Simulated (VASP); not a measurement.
# Zr in VASP: single point with PBE+D3(BJ)

Aim: the single point of Zr with PBE+D3(BJ).

Everything below comes from runs of VASP 6.6.1. Logs are shortened: lines on timing, memory, paths and dates and some standing lists are left out, and cuts for length are marked.

## (1) The cell of the first run

The cell holds a slab with vacuum, 3 atoms: a = 3.091 Å, b = 3.091 Å, c = 22.005 Å, α = 90.00°, β = 90.00°, γ = 120.00°.

## (2) Single point, PBE+D3(BJ)

Contents of INCAR:

```
SYSTEM = Zr
PREC     = Accurate       ! precision mode
ENCUT    = 400            ! plane-wave cutoff, eV
EDIFF    = 1E-6           ! SCF threshold, eV
ISMEAR   = 1              ! smearing method
SIGMA    = 0.1            ! smearing width, eV
LREAL    = .False.        ! projectors in reciprocal space
LASPH    = .True.         ! aspherical terms in the spheres
NELM     = 120            ! most SCF steps
ALGO     = Normal         ! electronic algorithm
ISIF     = 2              ! what is computed and relaxed
LWAVE    = .False.        ! write WAVECAR
LCHARG   = .True.         ! write CHGCAR
LDIPOL   = .True.       
IDIPOL   = 3            
DIPOL    = 0.5 0.5 0.434
GGA      = PE             ! functional
IVDW     = 12             ! dispersion correction
LELF     = .True.         ! ELF
LVHAR    = .True.       
LVACPOTAV= .True.       
NBANDS   = 25             ! bands
GGA_COMPAT= .False.      
NELMDL   = -8
```

Contents of KPOINTS:

```
Automatic mesh
0
Gamma
  12 12 1
  0 0 0
```

Contents of POSCAR:

```
Zr
1.0
    3.0912746026      0.0000000000      0.0000000000
   -1.5456373013      2.6771223359      0.0000000000
    0.0000000000      0.0000000000     22.0049972224
Zr
3
Direct
    0.3333333333      0.6666666667      0.3181095607
    0.6666666667      0.3333333333      0.4316774978
    0.3333333333      0.6666666667      0.5516147728
```

Potentials or basis: VASP PAW PBE potentials, release 64 (Zr_sv).

Command:

```sh
> cat potpaw_PBE.64/Zr_sv/POTCAR > POTCAR
> mpirun -np 1 vasp_std > vasp.out
```

OUTCAR:

```text
SYSTEM = Zr
   PREC = Accurate
   ENCUT = 400
   EDIFF = 1E-6
   ISMEAR = 1
   LREAL = .False.
   LASPH = .True.
   NELM = 120
   ISIF = 2
   GGA = PE
   IVDW = 12
   NELMDL = -8
 IVDW          = 12

 ion  position               nearest neighbor table
   1  0.333  0.667  0.318-   2 3.07   2 3.07   2 3.07
   2  0.667  0.333  0.432-   1 3.07   1 3.07   1 3.07   3 3.19   3 3.19   3 3.19
   3  0.333  0.667  0.552-   2 3.19   2 3.19   2 3.19

  LATTYP: Found a hexagonal cell.
 ALAT       =     3.0912746026
 C/A-ratio  =     7.1184220269

  Lattice vectors:

 A1 = (   3.0912746026,   0.0000000000,   0.0000000000)
 A2 = (  -1.5456373013,   2.6771223359,   0.0000000000)
 A3 = (   0.0000000000,   0.0000000000,  22.0049972224)

Analysis of symmetry for initial positions (statically):
=====================================================================
 Subroutine PRICEL returns:
 Original cell was already a primitive cell.

 Routine SETGRP: Setting up the symmetry group for a
 hexagonal supercell.

 Subroutine GETGRP returns: Found  6 space group operations
 (whereof  6 operations were pure point group operations)
 out of a pool of 24 trial point group operations.

The static configuration has the point symmetry C_3v.

Analysis of symmetry for dynamics (positions and initial velocities):
=====================================================================
 Subroutine PRICEL returns:
 Original cell was already a primitive cell.

 Routine SETGRP: Setting up the symmetry group for a
 hexagonal supercell.

 Subroutine GETGRP returns: Found  6 space group operations
 (whereof  6 operations were pure point group operations)
 out of a pool of 24 trial point group operations.

The dynamic configuration has the point symmetry C_3v.

 Subroutine INISYM returns: Found  6 space group operations
 (whereof  6 operations are pure point group operations),
 and found     1 'primitive' translations

----------------------------------------------------------------------------------------

                                     Primitive cell

  volume of cell :     182.1072

  direct lattice vectors                    reciprocal lattice vectors
     3.091274603  0.000000000  0.000000000     0.323491158  0.186767707  0.000000000
    -1.545637301  2.677122336  0.000000000     0.000000000  0.373535414  0.000000000
     0.000000000  0.000000000 22.004997222     0.000000000  0.000000000  0.045444223

  length of vectors
     3.091274603  3.091274603 22.004997222     0.373535414  0.373535414  0.045444223

  position of ions in fractional coordinates (direct lattice)
     0.333333333  0.666666667  0.318109561
     0.666666667  0.333333333  0.431677498
     0.333333333  0.666666667  0.551614773

  ion indices of the primitive-cell ions
   primitive index   ion index
                 1           1
                 2           2
                 3           3

----------------------------------------------------------------------------------------

 KPOINTS: Automatic mesh

Automatic generation of k-mesh.
 Grid dimensions read from file:
 generate k-points for:   12   12    1

 Generating k-lattice:

  Cartesian coordinates                     Fractional coordinates (reciprocal lattice)
     0.026957596  0.015563976  0.000000000     0.083333333  0.000000000  0.000000000
     0.000000000  0.031127951  0.000000000     0.000000000  0.083333333  0.000000000
     0.000000000  0.000000000  0.045444223     0.000000000  0.000000000  1.000000000

  Length of vectors
     0.031127951  0.031127951  0.045444223

  Shift w.r.t. Gamma in fractional coordinates (k-lattice)
     0.000000000  0.000000000  0.000000000

 Subroutine IBZKPT returns following result:
 ===========================================

 Found     19 irreducible k-points:

 Following reciprocal coordinates:
            Coordinates               Weight
  0.000000  0.000000  0.000000      1.000000
  0.083333  0.000000  0.000000      6.000000
  0.166667 -0.000000  0.000000      6.000000
  0.250000  0.000000  0.000000      6.000000
  0.333333  0.000000  0.000000      6.000000
  0.416667  0.000000  0.000000      6.000000
[... 11 lines left out ...]
  0.333333  0.250000  0.000000     12.000000
  0.333333  0.333333  0.000000      2.000000
   k-points           NKPTS =     19   k-points in BZ     NKDIM =     19   number of bands    NBANDS=     25
   number of dos      NEDOS =    301   number of ions     NIONS =      3
   total plane-waves  NPLWV =  57600
   dimension x,y,z NGX =    20 NGY =   20 NGZ =  144
   dimension x,y,z NGXF=    40 NGYF=   40 NGZF=  288
   ions per type =               3
   NGX,Y,Z   is equivalent  to a cutoff of  10.76, 10.76, 10.88 a.u.
   NGXF,Y,Z  is equivalent  to a cutoff of  21.51, 21.51, 21.76 a.u.
 SYSTEM =  Zr
   PREC   = accura    normal or accurate (medium, high low for compatibility)
   ISTART =      0    job   : 0-new  1-cont  2-samecut
   ICHARG =      2    charge: 1-file 2-atom 10-const
   ISPIN  =      1    spin polarized calculation?
   LNONCOLLINEAR =      F non collinear calculations
   LSORBIT =      F    spin-orbit coupling
   LASPH  =      T    aspherical Exc in radial PAW
   ENCUT  =  400.0 eV  29.40 Ry    5.42 a.u.   5.04  5.04 35.88*2*pi/ulx,y,z
   NELM   =    120;   NELMIN=  2; NELMDL= -8     # of ELM steps
   EDIFF  = 0.1E-05   stopping-criterion for ELM
   LREAL  =      F    real-space projection
   EDIFFG = 0.1E-04   stopping-criterion for IOM
   NSW    =      0    number of steps for IOM
   IBRION =     -1    ionic relax: 0-MD 1-quasi-New 2-CG
   NFREE  =      0    steps in history (QN), initial steepest desc. (CG)
   ISIF   =      2    stress and relaxation
   ISYM   =      2    0-nonsym 1-usesym 2-fastsym
   POTIM  = 0.5000    time-step for ionic-motion
   TEBEG  =    0.0;   TEEND  =   0.0 temperature during run
   PSTRESS=    0.0 pullay stress
   NELECT =      36.0000    total number of electrons
   NUPDOWN=      -1.0000    fix difference up-down
   EMIN   =  10.00;   EMAX   =-10.00  energy-range for DOS
   EFERMI =   0.00;   METHOD = LEGACY
   ISMEAR =     1;   SIGMA  =   0.10  broadening in eV -4-tet -1-fermi 0-gaus
   EFERMI_NEDOS =   21; number of points for ismear=-14 and -15
   IALGO  =     38    algorithm
   IMIX   =      4    mixing-type and parameters
     AMIX     =   0.40;   BMIX     =  1.00
     AMIX_MAG =   1.60;   BMIX_MAG =  1.00
  volume/ion in A,a.u.               =      60.70       409.64
  Fermi-wavevector in a.u.,A,eV,Ry     =   0.953674  1.802183 12.374419  0.909494
  Thomas-Fermi vector in A             =   2.082351
   LORBIT       =      0    0 simple, 1 ext, 2 COOP (PROOUT), +10 PAW based schemes
   GGA     = PE    functional components
   LHFCALC =     F    Hartree Fock is set to
   AEXX    =    0.0000 exact exchange contribution
   IVDW    =    12    specifies the selected vdW correction
   LEPSILON=     F    determine dielectric tensor
   LRPA    =     F    only Hartree local field effects (RPA)
 non-spin polarized calculation
 Methfessel and Paxton  Order N= 1 SIGMA  =   0.10
  energy-cutoff  :      400.00
  volume of cell :      182.11
 maximum number of plane-waves:      3337
   NGX = 11   NGY = 11   NGZ = 71

 dipolmoment           0.000000      0.000000      0.006991 electrons x Angstroem

 number of electron      36.0000001 magnetization

 dipolmoment           0.000000      0.000000     -0.005888 electrons x Angstroem

 Free energy of the ion-electron system (eV)
  ---------------------------------------------------
  ext. energy  EPLUGINS =         0.00000000
  ---------------------------------------------------
  free energy    TOTEN  =       -23.76781317 eV

  energy without entropy =      -23.76954739  energy(sigma->0) =      -23.76839124

 E-fermi :   0.8185     XC(G=0):  -4.9680

 val. band max:        0.8137435061   @ k =   0.2500   0.0000   0.0000
 cond. band min:       0.8361893968   @ k =   0.2500   0.0833   0.0000
 fundamental gap:      0.0224458907
 Fermi energy:         0.8185222321

 k-point     1 :       0.0000    0.0000    0.0000
  band No.  band energies     occupation
      1     -47.8354      2.00000
      2     -47.8194      2.00000
      3     -47.4469      2.00000
      4     -26.2013      2.00000
      5     -25.9168      2.00000
      6     -25.3279      2.00000
[... 17 lines left out ...]
     24       2.3899     -0.00000
     25       2.3899     -0.00000

 k-point     2 :       0.0833    0.0000    0.0000
  band No.  band energies     occupation
      1     -47.8255      2.00000
      2     -47.8097      2.00000
      3     -47.4381      2.00000
      4     -26.1811      2.00000
      5     -25.9106      2.00000
      6     -25.4099      2.00000
[... 17 lines left out ...]
     24       2.2726     -0.00000
     25       2.5760     -0.00000

 k-point     3 :       0.1667   -0.0000    0.0000
  band No.  band energies     occupation
      1     -47.7985      2.00000
      2     -47.7829      2.00000
      3     -47.4139      2.00000
      4     -26.1263      2.00000
      5     -25.8983      2.00000
      6     -25.6078      2.00000
[... 17 lines left out ...]
     24       2.7431     -0.00000
     25       3.1060      0.00000

 k-point     4 :       0.2500    0.0000    0.0000
  band No.  band energies     occupation
      1     -47.7614      2.00000
      2     -47.7459      2.00000
      3     -47.3807      2.00000
      4     -26.0672      2.00000
      5     -25.9118      2.00000
      6     -25.8425      2.00000
[... 17 lines left out ...]
     24       3.4717      0.00000
     25       3.5115      0.00000

 k-point     5 :       0.3333    0.0000    0.0000
  band No.  band energies     occupation
      1     -47.7244      2.00000
      2     -47.7082      2.00000
      3     -47.3472      2.00000
      4     -26.1629      2.00000
      5     -26.1047      2.00000
      6     -25.9814      2.00000
[... 17 lines left out ...]
     24       3.7672      0.00000
     25       3.8260      0.00000

 k-point     6 :       0.4167    0.0000    0.0000
  band No.  band energies     occupation
      1     -47.6971      2.00000
      2     -47.6802      2.00000
      3     -47.3226      2.00000
      4     -26.3223      2.00000
      5     -26.2810      2.00000
      6     -26.0828      2.00000
[... 17 lines left out ...]
     24       4.2743      0.00000
     25       4.6491      0.00000
[... 253 lines left out ...]
 k-point    16 :       0.4167    0.1667    0.0000
  band No.  band energies     occupation
      1     -47.6786      2.00000
      2     -47.6611      2.00000
      3     -47.3057      2.00000
      4     -26.2985      2.00000
      5     -26.2627      2.00000
      6     -26.0621      2.00000
[... 17 lines left out ...]
     24       4.5419      0.00000
     25       4.7988      0.00000

 k-point    17 :       0.2500    0.2500    0.0000
  band No.  band energies     occupation
      1     -47.6873      2.00000
      2     -47.6700      2.00000
      3     -47.3135      2.00000
      4     -26.1985      2.00000
      5     -26.1518      2.00000
      6     -26.0096      2.00000
[... 17 lines left out ...]
     24       3.8335      0.00000
     25       4.1329      0.00000

 k-point    18 :       0.3333    0.2500    0.0000
  band No.  band energies     occupation
      1     -47.6737      2.00000
      2     -47.6559      2.00000
      3     -47.3011      2.00000
      4     -26.2034      2.00000
      5     -26.1676      2.00000
      6     -26.0059      2.00000
[... 17 lines left out ...]
     24       4.3589      0.00000
     25       4.4225      0.00000

 k-point    19 :       0.3333    0.3333    0.0000
  band No.  band energies     occupation
      1     -47.6687      2.00000
      2     -47.6508      2.00000
      3     -47.2966      2.00000
      4     -26.1099      2.00000
      5     -26.0714      2.00000
      6     -26.0309      2.00000
[... 17 lines left out ...]
     24       4.3770      0.00000
     25       4.4560      0.00000

------------------------ aborting loop because EDIFF is reached ----------------------------------------

 Edisp (eV)   -1.16488

 E8    (eV) :    -0.6229

  FORCE on cell =-STRESS in cart. coord.  units (eV):
  Direction    XX          YY          ZZ          XY          YZ          ZX
  --------------------------------------------------------------------------------------
  -------------------------------------------------------------------------------------
  Total      -0.02821    -0.02821     0.10025     0.00000     0.00000    -0.00000
  in kB      -0.24823    -0.24823     0.88201     0.00000     0.00000    -0.00000
  external pressure =        0.13 kB  Pullay stress =        0.00 kB

 VOLUME and BASIS-vectors are now :
 -----------------------------------------------------------------------------
  energy-cutoff  :      400.00
  volume of cell :      182.11
      direct lattice vectors                 reciprocal lattice vectors
     3.091274603  0.000000000  0.000000000     0.323491158  0.186767707  0.000000000
    -1.545637301  2.677122336  0.000000000     0.000000000  0.373535414  0.000000000
     0.000000000  0.000000000 22.004997222     0.000000000  0.000000000  0.045444223

 POSITION                                       TOTAL-FORCE (eV/Angst)
 -----------------------------------------------------------------------------------
     -0.00000      1.78475      7.00000         0.000000      0.000000     -0.249749
      1.54564      0.89237      9.49906        -0.000000     -0.000000      0.396598
     -0.00000      1.78475     12.13828        -0.000000     -0.000000     -0.146850
 -----------------------------------------------------------------------------------
    total drift:                                0.000000     -0.000000      0.000029

  FREE ENERGIE OF THE ION-ELECTRON SYSTEM (eV)
  ---------------------------------------------------
  free  energy   TOTEN  =       -24.9326955820 eV

  energy  without entropy=      -24.9344298051  energy(sigma->0) =      -24.93327366

 vacuum level on the upper side and lower side of the slab         5.018         5.146
```

It took 2.3 min on 1 thread of Intel Xeon 8481C, shared host; peak memory 0.25 GiB.

What came out:

| Property | Result |
| --- | --- |
| Free energy | -24.9327 eV |
| Largest force | 0.397 eV/Å |
| Band gap on the k mesh | zero (bands 18 and 19 overlap by 0.75 eV) |
| Dispersion energy per atom | -0.388 eV |

Forces in eV/Å, atoms in the order of the input:
```
Zr   0.000  0.000 -0.250
Zr   0.000  0.000  0.397
Zr   0.000  0.000 -0.147
```

The gap in the log of VASP goes by the Fermi energy; the results here count the filled bands.